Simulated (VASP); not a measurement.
Write the native input for VASP 6.6.1 that does the following.

```
Task                   : single point
Functional             : PBE
Potentials or basis    : VASP PAW PBE potentials, release 64 (Al, O)
Cutoff                 : 520 eV
k mesh                 : 2 × 2 × 2
Occupations            : methfessel-paxton, width 0.1 eV
Spin                   : no spin polarisation
Dipole correction      : no
Further INCAR settings : LREAL = Auto; ALGO = Normal; EDIFF = 1e-06; NBANDS = 137
```

The structure of Al64O (a cell with a defect) lies in POSCAR:

```
Al64O
1.0
    0.0000000000      8.0778592000      8.0778592000
    8.0778592000      0.0000000000      8.0778592000
    8.0778592000      8.0778592000      0.0000000000
Al O
64 1
Direct
    0.0013779022     -0.0004692456     -0.0008052257
   -0.0003765849      0.0017125825      0.2487779188
   -0.0022047302      0.0030767434      0.4992110410
   -0.0003819700      0.0017107874      0.7491859353
   -0.0003892120      0.2491079567      0.0013748692
    0.0008364840      0.2503195401      0.2499724184
    0.0008238569      0.2503199115      0.4981691189
   -0.0003925545      0.2491059760      0.7492033285
   -0.0021987261      0.4995486923      0.0027485005
    0.0008452735      0.4984880152      0.2499810841
   -0.0021875846      0.4995489399      0.4991952571
   -0.0014253158      0.4981955491      0.7512619804
   -0.0003809797      0.7495302097      0.0013757977
   -0.0003804845      0.7495286003      0.2487715433
   -0.0013935623      0.7515844049      0.4978372240
   -0.0014103365      0.7515874379      0.7512734934
    0.2504221663     -0.0002548943     -0.0005361569
    0.2500659457      0.0030664684      0.2469568298
    0.2500643983      0.0030777957      0.4992042941
    0.2504246422     -0.0002485807      0.7496749881
    0.2500549279      0.2472928100      0.0027491814
    0.2490141200      0.2503283296      0.2499704377
    0.2500527615      0.2472968333      0.4991891911
    0.2487009182      0.2480605257      0.7512627851
    0.2500507189      0.4995494970      0.0027455913
    0.2500567848      0.4995476400      0.2469638862
    0.2450782381      0.4945473053      0.4942461116
    0.2450838707      0.4945515762      0.7654282957
    0.2504234662      0.7499883756     -0.0005425324
    0.2487073555      0.7515707875      0.2477541327
    0.2450614019      0.7657471301      0.4942494541
    0.2487020942      0.7515828575      0.7512722554
    0.5005212891     -0.0002512423     -0.0005438941
    0.5000381165      0.0017180913      0.2487675819
    0.5005328640     -0.0002420196      0.4995611956
    0.5010115799     -0.0020209562      0.7501480095
    0.5000443063      0.2491070283      0.0013805019
    0.5000427589      0.2491072140      0.2487639299
    0.5021045056      0.2480917840      0.4978309723
    0.5021058055      0.2480790950      0.7512695938
    0.5005046387      0.4999136405     -0.0005503934
    0.5020909500      0.4982010580      0.2477433625
    0.5162744728      0.4945402490      0.4942435119
    0.5020954686      0.4981965395      0.7512694081
    0.5010224739      0.7505238517     -0.0024262617
    0.5020990586      0.7515741918      0.2477626126
    0.5020989348      0.7515800102      0.4978419901
    0.5010166555      0.7505182809      0.7501571704
    0.7500451357     -0.0004580422     -0.0008073921
    0.7500577009     -0.0004559995      0.2504996002
    0.7502814607     -0.0002385533      0.4995699851
    0.7502753947     -0.0002404102      0.7496803113
    0.7500323848      0.2508844175     -0.0008143247
    0.7522320394      0.2491065331      0.2487611445
    0.7535900106      0.2472865583      0.4992055321
    0.7522264067      0.2491026335      0.7492017192
    0.7502602917      0.4999187161     -0.0005465557
    0.7535763931      0.4995507968      0.2469585011
    0.7535806640      0.4995568009      0.4992038608
    0.7502635723      0.4999231108      0.7496665082
    0.7502646246      0.7500027978     -0.0005458129
    0.7522317299      0.7495329951      0.2487641775
    0.7502779944      0.7500118348      0.4995624336
    0.7484646427      0.7505145670      0.7501550658
    0.3128815986      0.5623525228      0.5620337502
```

One way to write it, as run:

INCAR

```
SYSTEM = Al64O
  PREC = Accurate
  ENCUT = 520
  EDIFF = 1E-6
  ISMEAR = 1
  SIGMA = 0.1
  LREAL = Auto
  LASPH = .TRUE.
  NELM = 100
  ALGO = Normal
  ISIF = 2
  LWAVE = .FALSE.
  LCHARG = .TRUE.
  GGA = PE
  LELF = .TRUE.
  LVHAR = .TRUE.
  NBANDS = 137
  LUSENCCL = .FALSE.
```

KPOINTS

```
Automatic mesh
0
G
  2 2 2
  0 0 0
```

Potentials or basis: VASP PAW PBE potentials, release 64 (Al, O).

Run with:

```bash
$ cat potpaw_PBE.64/Al/POTCAR potpaw_PBE.64/O/POTCAR > POTCAR
$ mpirun -np 1 vasp_std > vasp.out
```

It gave:

| Property | Result |
| --- | --- |
| Pressure | 0.7 GPa |
| Largest force | 0.008 eV/Å |
| Band gap on the k mesh | zero (bands 99 and 100 overlap by 0.84 eV) |

It took 8.6 min on 1 × NVIDIA H100 80GB with 1 thread of AMD EPYC 7R13 Processor (Zen 3), with other jobs on the host, peak memory 2.3 GiB.
